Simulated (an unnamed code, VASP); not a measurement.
## One calculation of AlNi, two programs

```
Ni Al
1.0
     2.86217    0.00000    0.00000
     0.00000    2.86217    0.00000
     0.00000    0.00000   25.01758
Ni Al
4 4
Direct
  0.50000 0.50000 0.30360
  0.50000 0.50000 0.41531
  0.50000 0.50000 0.52766
  0.50000 0.50000 0.64466
  0.00000 0.00000 0.35430
  0.00000 0.00000 0.47062
  0.00000 0.00000 0.58538
  0.00000 0.00000 0.69848
```

Alike in both runs: functional PBEsol; k mesh 12 × 12 × 1; occupations gaussian, width 0.1 eV; no spin polarisation.

The unnamed code relaxed the structure, and its values are those at the end. VASP's run is a single point on that final structure, the one shown.

|  | VASP | unnamed code |
| --- | --- | --- |
| version | VASP 6.6.1 | unnamed code |
| potentials or method | VASP PAW PBE potentials, release 64 (Ni, Al) | scalar-relativistic, plane waves, PAW |
| plane-wave cutoff (eV) | 520 | 420 |
| valence electrons in the cell | 52 | 84 |

|  | VASP | unnamed code | unnamed code less VASP |
| --- | --- | --- | --- |
| gap on the k mesh at the Fermi level (eV) | none | none | - |
| rms of the force components (eV/Å) | 0.007 | 0.000 | -0.0063 |
| work function, face that differs most (eV) | 4.80 | 4.81 | +0.015 |

VASP's potentials were made for PBE, not for PBEsol. A gap of «none» marks a metal or a gap that the smearing closes. VASP's potentials hold 52 valence electrons a cell and the unnamed code's 84, so a difference there can come from the potentials and not from the codes. The unnamed code's warnings: xc potential rough in thin density.

How long it took:

- unnamed code: 201 s of wall time on 1 thread of an Arm Neoverse V2, started by `dft run input.yaml --threads 1 --pin off --max-ram 2560MiB --backend cpu --events-out ev --progress --plain --runs-dir out`.

Each run was timed once on a shared host, so it is rough. The unnamed code's time covers its whole relaxation, of 5 steps. The unnamed code was a development build.
